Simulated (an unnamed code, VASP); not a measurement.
**One calculation of Be3B2Cl3, two programs**

```
Be B Cl
1.0
     5.77593    0.00000    0.00000
    -2.88797    5.00211    0.00000
     0.00000    0.00000    4.70906
Be B Cl
3 2 3
Direct
  0.50000 0.00000 0.50000
  0.00000 0.50000 0.50000
  0.50000 0.50000 0.50000
  0.33333 0.66667 0.00000
  0.66667 0.33333 0.00000
  0.50000 0.00000 0.00000
  0.00000 0.50000 0.00000
  0.50000 0.50000 0.00000
```

Alike in both runs: task relaxation of cell and atoms; functional PBE; k mesh 3 × 3 × 4; occupations gaussian, width 0.1 eV; no spin polarisation.

|  | VASP | unnamed code |
| --- | --- | --- |
| version | VASP 6.6.1 | unnamed code |
| potentials or method | VASP PAW PBE potentials, release 64 (Be, B, Cl), cutoff 600 eV | scalar-relativistic, plane waves, PAW |
| valence electrons in the cell | 33 | 33 |

VASP gave:

```
gap on the k mesh at the Fermi level, each at its own relaxed structure (eV) : none
relaxed volume (Å³/atom)                                                     : 23.14
relaxed cell length with the largest relative difference (Å)                 : 4.687
```

Q: Estimate the unnamed code's values.

A: gap on the k mesh at the Fermi level, each at its own relaxed structure (eV): none; relaxed volume (Å³/atom): 22.94; relaxed cell length with the largest relative difference (Å): 4.669.

A gap of «none» marks a metal or a gap that the smearing closes.

The k mesh is coarse, so the values compare programs but aren't converged. Noted on VASP's run: the volume moved by over 15 %.

How long it took:

- unnamed code: 20 s of wall time on 1 thread of an Arm Neoverse V1, started by `dft run input.yaml --threads 1 --pin off --max-ram 2048MiB --backend cpu --events-out ev --progress --plain --runs-dir out`.

Each time is that of a single run on a shared host, so it is rough. The unnamed code's time covers its whole relaxation, of 8 steps. The unnamed code was a development build.
